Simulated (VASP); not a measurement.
# Al (P6_3/mmc) in VASP: vibrations by perturbation theory with PBEsol

Aim: the vibrations by perturbation theory of Al with PBEsol.

Program: VASP 6.6.1. These are calculated values, not measurements. Logs are shortened: lines on timing, memory, paths and dates and some standing lists are left out, and cuts for length are marked.

## (1) The cell of the first run

The structure is hexagonal, space group P6_3/mmc (No. 194). The conventional cell has a = 2.827 Å, b = 2.827 Å, c = 9.186 Å, α = 90.00°, β = 90.00°, γ = 120.00°. Al (site symmetry -3m) has 12 Al at 2.82 to 2.83 Å within 3.7 Å. Al (site symmetry -6m2) has 12 Al at 2.82 to 2.83 Å within 3.7 Å.

This isn't the form of Al at room conditions, which is fcc.

## (2) Vibrations by perturbation theory, PBEsol

The input, INCAR:

```
SYSTEM = Al
  PREC = Accurate
  ENCUT = 520
  EDIFF = 1E-8
  ISMEAR = 0
  SIGMA = 0.05
  LREAL = .FALSE.
  LASPH = .TRUE.
  NELM = 100
  ALGO = Normal
  ISIF = 2
  LWAVE = .FALSE.
  LCHARG = .FALSE.
  GGA = PS
  NBANDS = 14
  IBRION = 8
  NSW = 1
```

The input, KPOINTS:

```
regular mesh
0
G
  12 12 4
  0 0 0
```

The input, POSCAR:

```
Al
1.0
    2.8270770200      0.0000000000      0.0000000000
   -1.4135385100      2.4483205200      0.0000000000
    0.0000000000      0.0000000000      9.1859930700
Al
4
Direct
    0.0000000000      0.0000000000      0.0000000000
    0.3333333318      0.6666666708      0.2500000003
    0.0000000000      0.0000000000      0.5000000005
    0.6666666717      0.3333333292      0.7499999997
```

Potentials or basis: VASP PAW PBE potentials, release 64 (Al).

On the command line:

```console
$ cat potpaw_PBE.64/Al/POTCAR > POTCAR
$ mpirun -np 1 vasp_std > vasp.out
```

OUTCAR:

```text
SYSTEM = Al
   PREC = Accurate
   ENCUT = 520
   EDIFF = 1E-8
   ISMEAR = 0
   LREAL = .FALSE.
   LASPH = .TRUE.
   NELM = 100
   ISIF = 2
   GGA = PS
   IBRION = 8
   NSW = 1

 ion  position               nearest neighbor table
   1  0.000  0.000  0.000-   4 2.82   2 2.82   2 2.82   2 2.82   4 2.82   4 2.82
   2  0.333  0.667  0.250-   3 2.82   1 2.82   3 2.82   1 2.82   3 2.82   1 2.82
   3  0.000  0.000  0.500-   4 2.82   2 2.82   4 2.82   4 2.82   2 2.82   2 2.82
   4  0.667  0.333  0.750-   3 2.82   1 2.82   3 2.82   3 2.82   1 2.82   1 2.82

  LATTYP: Found a hexagonal cell.
 ALAT       =     2.8270770200
 C/A-ratio  =     3.2492899928

  Lattice vectors:

 A1 = (   2.8270770200,   0.0000000000,   0.0000000000)
 A2 = (  -1.4135385100,   2.4483205200,   0.0000000000)
 A3 = (   0.0000000000,   0.0000000000,   9.1859930700)

Analysis of symmetry for initial positions (statically):
=====================================================================
 Subroutine PRICEL returns:
 Original cell was already a primitive cell.

 Routine SETGRP: Setting up the symmetry group for a
 hexagonal supercell.

 Subroutine GETGRP returns: Found 24 space group operations
 (whereof 12 operations were pure point group operations)
 out of a pool of 24 trial point group operations.

The static configuration has the point symmetry D_3d.
 The point group associated with its full space group is D_6h.

Analysis of symmetry for dynamics (positions and initial velocities):
=====================================================================
 Subroutine PRICEL returns:
 Original cell was already a primitive cell.

 Routine SETGRP: Setting up the symmetry group for a
 hexagonal supercell.

 Subroutine GETGRP returns: Found 24 space group operations
 (whereof 12 operations were pure point group operations)
 out of a pool of 24 trial point group operations.

The dynamic configuration has the point symmetry D_3d.
 The point group associated with its full space group is D_6h.

 Subroutine INISYM returns: Found 24 space group operations
 (whereof 12 operations are pure point group operations),
 and found     1 'primitive' translations

----------------------------------------------------------------------------------------

                                     Primitive cell

  volume of cell :      63.5817

  direct lattice vectors                    reciprocal lattice vectors
     2.827077020  0.000000000  0.000000000     0.353722234  0.204221627  0.000000000
    -1.413538510  2.448320520  0.000000000     0.000000000  0.408443254  0.000000000
     0.000000000  0.000000000  9.185993070     0.000000000  0.000000000  0.108861393

  length of vectors
     2.827077020  2.827077022  9.185993070     0.408443254  0.408443254  0.108861393

  position of ions in fractional coordinates (direct lattice)
     0.000000000  0.000000000  0.000000000
     0.333333332  0.666666671  0.250000000
     0.000000000  0.000000000  0.500000001
     0.666666672  0.333333329  0.750000000

  ion indices of the primitive-cell ions
[... 133 lines left out ...]
 Fermi energy:         8.3032376692

 k-point     1 :       0.0000    0.0000    0.0000
  band No.  band energies     occupation
      1      -3.0478      2.00000
      2      -1.3091      2.00000
      3      -1.3013      2.00000
      4       3.6306      2.00000
      5       3.9772      2.00000
      6      11.9458      0.00000
      7      11.9594      0.00000
      8      19.1994      0.00000
      9      19.1994      0.00000
     10      19.3600      0.00000
     11      19.3600      0.00000
     12      20.3164      0.00000
     13      20.3164      0.00000
     14      20.4986      0.00000
[... 377 lines left out ...]
      1      -0.2257      2.00000
      2       0.6298      2.00000
      3       2.3214      2.00000
      4       4.7948      2.00000
      5       7.4362      2.00000
      6       8.1386      2.00000
      7       8.8024      0.00000
      8      10.1309      0.00000
      9      12.2450      0.00000
     10      12.5024      0.00000
     11      14.7138      0.00000
     12      15.2339      0.00000
     13      15.4568      0.00000
     14      16.0218      0.00000

 [... further k-points ...]
[... 5 lines left out ...]
  --------------------------------------------------------------------------------------
  -------------------------------------------------------------------------------------
  Total        0.7308613      0.7308613      0.7102374      0.0000000      0.0000000      0.0000000
  in kB       18.4167732     18.4167732     17.8970756      0.0000000      0.0000000      0.0000000
  external PRESSURE =      18.2435407 kB  Pullay stress =       0.0000000 kB

 VOLUME and BASIS-vectors are now :
 -----------------------------------------------------------------------------
  energy-cutoff  :      520.00
  volume of cell :       63.58
      direct lattice vectors                 reciprocal lattice vectors
     2.827077020  0.000000000  0.000000000     0.353722234  0.204221627  0.000000000
    -1.413538510  2.448320520  0.000000000     0.000000000  0.408443254  0.000000000
     0.000000000  0.000000000  9.185993070     0.000000000  0.000000000  0.108861393

 POSITION                                       TOTAL-FORCE (eV/Angst)
 -----------------------------------------------------------------------------------
      0.00000      0.00000      0.00000         0.000000      0.000000      0.000000
     -0.00000      1.63221      2.29650        -0.000000      0.000000     -0.000000
      0.00000      0.00000      4.59300         0.000000      0.000000      0.000000
      1.41354      0.81611      6.88949         0.000000      0.000000      0.000000
 -----------------------------------------------------------------------------------
    total drift:                                0.000000      0.000000      0.000000

  FREE ENERGIE OF THE ION-ELECTRON SYSTEM (eV)
  ---------------------------------------------------
  free  energy   TOTEN  =       -16.3034763495 eV

  energy  without entropy=      -16.3014589691  energy(sigma->0) =      -16.30246766

[... ionic steps 2 to 3 ...]

--------------------------------------- Ionic step        4  -------------------------------------------

------------------------ aborting loop because EDIFF is reached ----------------------------------------
[... 11 lines left out ...]
[... ionic steps 8 to 8 ...]

--------------------------------------- Ionic step        9  -------------------------------------------

 Free energy of the ion-electron system (eV)
  ---------------------------------------------------
  ---------------------------------------------------
  free energy    TOTEN  =        -0.01761501 eV

  energy without entropy =       -0.01761501

------------------------ aborting loop because EDIFF is reached ----------------------------------------

 INTERNAL STRAIN TENSOR  FOR ION    2  DIRECTION 3   (eV/Angst):
 -----------------------------------------------------------------------------
    -0.01683  0.00000 -0.00000
    -0.00000 -0.01683  0.00000
     0.00000 -0.00000  0.02355

 INTERNAL STRAIN TENSOR FOR ION    4 for displacements in x,y,z  (eV/Angst):
          X           Y           Z          XY          YZ          ZX
  --------------------------------------------------------------------------------
  x     0.00000    -0.00000     0.00000    -0.45859     0.00000     0.00000
  y    -0.45859     0.45859    -0.00000    -0.00000     0.00000     0.00000
  z     0.00000    -0.00000    -0.00000    -0.00000    -0.00000     0.00000

 SECOND DERIVATIVES (NOT SYMMETRIZED)
 ------------------------------------
               1X          1Y          1Z          2X          2Y          2Z          3X          3Y          3Z          4X          4Y          4Z
  1X    -1.042460    0.000000    0.000000    0.616162    0.000000    0.000000   -0.189864    0.000000    0.000000    0.616162    0.000000    0.000000
  1Y     0.000000   -1.042460    0.000000    0.000000    0.616162    0.000000    0.000000   -0.189864    0.000000    0.000000    0.616162    0.000000
  1Z     0.000000   -0.000000   -5.703553   -0.000000    0.000000    2.738384    0.000000   -0.000000    0.226785    0.000000    0.000000    2.738384
  2X     0.616114    0.000000    0.000000   -1.342764   -0.000000    0.000000    0.616114    0.000000    0.000000    0.110537   -0.000000    0.000000
  2Y     0.000000    0.616114    0.000000   -0.000000   -1.342764    0.000000    0.000000    0.616114   -0.000000    0.000000    0.110537    0.000000
  2Z     0.000000    0.000000    2.732538   -0.000000    0.000000   -5.721334   -0.000000    0.000000    2.732538   -0.000000    0.000000    0.256259
  3X    -0.189864    0.000000    0.000000    0.616162    0.000000    0.000000   -1.042460    0.000000    0.000000    0.616162    0.000000    0.000000
  3Y     0.000000   -0.189864    0.000000    0.000000    0.616162    0.000000    0.000000   -1.042460    0.000000    0.000000    0.616162    0.000000
  3Z    -0.000000    0.000000    0.226785   -0.000000   -0.000000    2.738384    0.000000    0.000000   -5.703553    0.000000   -0.000000    2.738384
  4X     0.616114    0.000000    0.000000    0.110537   -0.000000    0.000000    0.616114    0.000000    0.000000   -1.342764   -0.000000    0.000000
  4Y     0.000000    0.616114    0.000000    0.000000    0.110537    0.000000    0.000000    0.616114   -0.000000   -0.000000   -1.342764    0.000000
  4Z     0.000000    0.000000    2.732538   -0.000000    0.000000    0.256259   -0.000000    0.000000    2.732538   -0.000000    0.000000   -5.721334

 Eigenvectors and eigenvalues of the dynamical matrix
 ----------------------------------------------------

   1 f  =    9.955590 THz    62.552818 2PiTHz  332.082743 cm-1    41.172994 meV
             X         Y         Z           dx          dy          dz
      0.000000  0.000000  0.000000     0.000000    0.000000   -0.500267
     -0.000000  1.632214  2.296498     0.000000    0.000000    0.499733
      0.000000  0.000000  4.592997     0.000000    0.000000   -0.500267
      1.413539  0.816107  6.889495    -0.000000   -0.000000    0.499733
[... 71 lines left out ...]
  12 f/i=    0.005319 THz     0.033423 2PiTHz    0.177436 cm-1     0.021999 meV
             X         Y         Z           dx          dy          dz
      0.000000  0.000000  0.000000     0.000000   -0.000000    0.499733
     -0.000000  1.632214  2.296498     0.000000   -0.000000    0.500267
      0.000000  0.000000  4.592997     0.000000   -0.000000    0.499733
      1.413539  0.816107  6.889495     0.000000   -0.000000    0.500267

--------------------------------------------------------------------------------------------------------

 ELASTIC MODULI CONTR FROM IONIC RELAXATION (kBar)
 Direction    XX          YY          ZZ          XY          YZ          ZX
 --------------------------------------------------------------------------------
 XX          -7.2930      7.2930     -0.0000      0.0000      0.0000      0.0000
 YY           7.2930     -7.2930      0.0000     -0.0000     -0.0000      0.0000
 ZZ          -0.0000      0.0000     -0.0000      0.0000     -0.0000      0.0000
 XY           0.0000     -0.0000      0.0000     -7.2930      0.0000      0.0000
 YZ           0.0000     -0.0000     -0.0000      0.0000     -0.0000      0.0000
 ZX           0.0000      0.0000      0.0000      0.0000      0.0000      0.0000
 --------------------------------------------------------------------------------
```

It took 7.4 min on 1 thread of Intel Xeon Platinum 8375C at 2.90GHz (Ice Lake), shared host; peak memory 0.48 GiB.

Results:

```
Highest phonon frequency at Γ : 332 cm⁻¹
```

Phonon frequencies in cm⁻¹ (negative: imaginary):
| q point | frequencies |
| --- | --- |
| (0.000, 0.000, 0.000) | 0 0 0 93 93 121 121 158 158 244 245 332 |

Caveat: the cell stands under pressure or tension, which shifts response properties; the PAW data sets were made with another functional, which shifts forces and pressure a little.
